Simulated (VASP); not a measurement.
## NaF: single point with PBEsol

Crystal: NaF.

```
Na F
1.0
     0.00000    2.31441    2.31441
     2.31441    0.00000    2.31441
     2.31441    2.31441    0.00000
Na F
1 1
Direct
  0.00000 0.00000 0.00000
  0.50000 0.50000 0.50000
```

| Quantity | Value |
| --- | --- |
| Program | VASP 6.6.1 |
| Task | single point |
| Functional | PBEsol |
| Potentials or basis | VASP PAW PBE potentials, release 64 (Na_pv, F) |
| Cutoff | 600 eV |
| k mesh | 8 × 8 × 8 |
| Occupations | gaussian, width 0.02 eV |
| Spin | no spin polarisation |
| Dipole correction | no |
| Further INCAR settings | ALGO = Normal; EDIFF = 1e-06; NBANDS = 14 |

```json
{
  "Pressure": "-0.2 GPa",
  "Band gap on the k mesh": "6.18 eV"
}
```

Levels at points of the mesh, in eV from the valence-band top:
```csv
k point,band 4,band 5,band 6,band 7,band 8,band 9,band 10,band 11
"(0.00, 0.00, 0.00)",-18.76,0.00,0.00,0.00,6.18,18.87,18.87,18.87
"(0.50, 0.00, 0.00)",-18.01,-1.63,-0.26,-0.26,10.63,12.36,20.02,20.02
"(0.50, 0.50, 0.00)",-18.80,-1.30,-0.41,-0.41,13.01,13.11,13.56,19.68
```

It took 16 s on 1 thread of Intel Xeon 8481C, with other jobs on the host, peak memory 0.15 GiB.

Caveat: the PAW data sets were made with another functional, which shifts forces and pressure a little.
